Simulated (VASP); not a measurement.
A run of VASP 6.6.1 is set up as follows.

File INCAR:

```
ALGO     = Normal         # electronic algorithm
EDIFF    = 1E-6           # SCF threshold, eV
ENCUT    = 600            # plane-wave cutoff, eV
GGA      = PS             # functional
GGA_COMPAT= False        
ISIF     = 2              # what is computed and relaxed
ISMEAR   = 1              # smearing method
IVDW     = 12             # dispersion correction
LASPH    = True           # aspherical terms in the spheres
LCHARG   = False          # write CHGCAR
LREAL    = False          # projectors in reciprocal space
LWAVE    = False          # write WAVECAR
NBANDS   = 13             # bands
NELM     = 120            # most SCF steps
PREC     = Accurate       # precision mode
SIGMA    = 0.15           # smearing width, eV
```

KPOINTS

```
k-points
0
Gamma
  8 8 8
```

The input POSCAR:

```
O
1.0
   -2.0271060000      2.0271060000      4.2731640000
    2.0271060000     -2.0271060000      4.2731640000
    2.0271060000      2.0271060000     -4.2731640000
O
2
Direct
    0.5000000000      0.0000000000      0.5000000000
    0.0000000000      0.5000000000      0.5000000000
```

Potentials or basis: VASP PAW PBE potentials, release 64 (O).

The run is started by

```console
$ cat potpaw_PBE.64/O/POTCAR > POTCAR
$ mpirun -np 1 vasp_std > vasp.out
```

(1) Estimate the dispersion energy per atom.

(2) Estimate the band gap on the k mesh.

(3) Estimate the pressure.

## Answers

(1) -0.017 eV.

(2) zero (bands 6 and 7 overlap by 0.40 eV).

(3) -7.2 GPa.

Caveat: three body term missing; the stress differs along the axes, from -11 to -0 GPa; the nearest neighbours stand farther apart than a usual bond; the PAW data sets were made with another functional, which shifts forces and pressure a little.

Timing: the PBEsol+D3(BJ) single point behind this (2 atoms in its input) took 60 s of wall time on one MPI rank of AMD EPYC 7R13. The host was shared, so the time is rough.
